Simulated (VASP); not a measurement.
Here is a VASP 6.6.1 calculation.

The input INCAR:

```
SYSTEM = Rb
PREC = Accurate
ENCUT = 500
EDIFF = 1E-6
ISMEAR = 0
SIGMA = 0.3
LREAL = .False.
LASPH = .True.
NELM = 120
ALGO = Normal
ISIF = 2
LWAVE = .False.
LCHARG = .True.
GGA = PE
LELF = .True.
LVHAR = .True.
NBANDS = 10
GGA_COMPAT = .False.
```

Contents of KPOINTS:

```
Automatic mesh
0
Gamma
  10 10 10
  0 0 0
```

File POSCAR:

```
Rb
1.0
   -2.8647565904      2.8647565904      2.8647565904
    2.8647565904     -2.8647565904      2.8647565904
    2.8647565904      2.8647565904     -2.8647565904
Rb
1
Direct
    0.0000000000      0.0000000000      0.0000000000
```

Potentials or basis: VASP PAW PBE potentials, release 64 (Rb_sv).

Command:

```sh
$ cat potpaw_PBE.64/Rb_sv/POTCAR > POTCAR
$ mpirun -np 1 vasp_std > vasp.out
```

(1) What does it give for the band gap on the k mesh?

(2) What does it give for the pressure?

## Answers

(1) zero (an odd number of electrons rules out a gap without spin polarisation).

(2) -0.1 GPa.

Caveat: so wide a smearing shifts energies and pressures.

Run time: the PBE single point behind this took 27 s of wall time on one MPI rank of Intel Xeon (Emerald Rapids). The host was shared with other jobs, which can slow a run.
